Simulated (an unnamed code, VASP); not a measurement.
One calculation of Si2N, two programs

```
CELL_PARAMETERS angstrom
-1.91832 3.29231 4.44253
1.91832 -3.29231 4.44253
1.91832 3.29231 -4.44253
ATOMIC_POSITIONS crystal
Si 0.86830 0.18017 0.68813
Si 0.50795 0.81983 0.68813
Si 0.49205 0.18017 0.31187
Si 0.13170 0.81983 0.31187
N 0.25166 0.00000 0.25166
N 0.74834 0.00000 0.74834
```

Alike in both runs: functional PBE; k mesh 8 × 8 × 8; occupations gaussian, width 0.1 eV; no spin polarisation.

The unnamed code relaxed the structure, and its values are those at the end. VASP's run is a single point on that final structure, the one shown.

|  | VASP | unnamed code |
| --- | --- | --- |
| version | VASP 6.6.1 | unnamed code |
| potentials or method | VASP PAW PBE potentials, release 64 (Si, N) | scalar-relativistic, plane waves, PAW |
| plane-wave cutoff (eV) | 520 | 420 |
| valence electrons in the cell | 26 | 26 |

|  | VASP | unnamed code | unnamed code less VASP |
| --- | --- | --- | --- |
| gap on the k mesh at the Fermi level (eV) | none | none | - |
| pressure (GPa) | 0.1 | 0.1 | +0.06 |
| rms of the force components (eV/Å) | 0.012 | 0.003 | -0.0086 |

A gap of «none» marks a metal or a gap that the smearing closes. With one functional, cell and mesh, what is left measures potentials, basis and numerics.

Cost of the runs:

|  | unnamed code | VASP |
| --- | --- | --- |
| wall time | 188 s | not given |
| run on | 1 thread | 1 core |
| processor | Arm Neoverse V2 | Intel Xeon 8259CL |
| launch command | `dft run input.yaml --threads 1 --pin off --max-ram 2560MiB --backend cpu --events-out ev --progress --plain --runs-dir out` | `mpirun -np 1 vasp_std > vasp.out` |

Each run was timed once on a shared host, so it is rough. The unnamed code's time covers its whole relaxation, of 21 steps. The unnamed code was a development build. These times show the scale of the cost.
